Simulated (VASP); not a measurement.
Ge:

```xyz
4
Lattice="4.0504 0.0000 0.0000 -2.0252 3.5078 0.0000 0.0000 0.0000 10.9934" Properties=species:S:1:pos:R:3 pbc="T T T"
Ge    2.0252    1.1693    4.5606
Ge    0.0000    2.3385   10.0573
Ge    0.0000    0.0000    5.2488
Ge    0.0000    0.0000   10.7455
```

Base run:

```yaml
Program: VASP 6.6.1
Functional: r2SCAN
Potentials_or_basis: VASP PAW PBE potentials, release 64 (Ge_d)
Cutoff: 520 eV
k_mesh: 8 × 8 × 3
Occupations: fermi-dirac, width 0.05 eV
Spin: no spin polarisation
```

Its results: band gap on the k mesh 0.72 eV (least direct gap 0.73 eV); pressure -1.8 GPa; largest force 0.243 eV/Å.

Question: The run is repeated on the same cell with these changes: functional from r2SCAN to LDA; potentials or basis from VASP PAW PBE potentials, release 64 (Ge_d) to VASP PAW LDA potentials, release 64 (Ge_d). What comes out?

Answer: Band gap on the k mesh 0.57 eV (least direct gap 0.68 eV); pressure -2.5 GPa; largest force 0.269 eV/Å.

Caveats: the PAW data sets were made with another functional, which shifts forces and pressure a little (at least some runs).

A k mesh can miss the band edges.

Wall-clock times with 4 atoms in the input: LDA single point, 44 s; r2SCAN single point, 3.3 min. They ran on one MPI rank of Intel Xeon 6975P-C (Granite Rapids). Launch command: `mpirun -np 1 vasp_std > vasp.out`. This isn't a like-for-like benchmark. The hosts were shared with other jobs.
